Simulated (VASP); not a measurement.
C, 4 atoms in the cell. The typed cell holds 4 atoms: a = 2.465 Å, b = 3.615 Å, c = 4.270 Å, α = 72.82°, β = 89.97°, γ = 80.18°.  This cell differs from its parent crystal: atoms displaced along several vibrational modes.

```yaml
Program: VASP 6.6.1
Task: single point
Functional: PBE
Dispersion: D3(BJ)
Potentials_or_basis: VASP PAW PBE potentials, release 64 (C)
Cutoff: 520 eV
k_mesh: 14 × 10 × 8
Occupations: gaussian, width 0.03 eV
Spin: no spin polarisation
Dipole_correction: no
Further_INCAR_settings: ALGO = Normal; EDIFF = 1e-06; NBANDS = 16
```

Potentials or basis: VASP PAW PBE potentials, release 64 (C).

The run is started by

```bash
$ cat potpaw_PBE.64/C/POTCAR > POTCAR
$ mpirun -np 1 vasp_std > vasp.out
```

Hardware: 1 thread of Intel(R) Xeon(R) 6975P-C (Granite Rapids), with other jobs on the host.

Estimate the wall time of this run.

Run time: 97 s on 1 thread of Intel(R) Xeon(R) 6975P-C (Granite Rapids), with other jobs on the host, peak memory 0.33 GiB. Counts: scf iterations 12, k points 564.
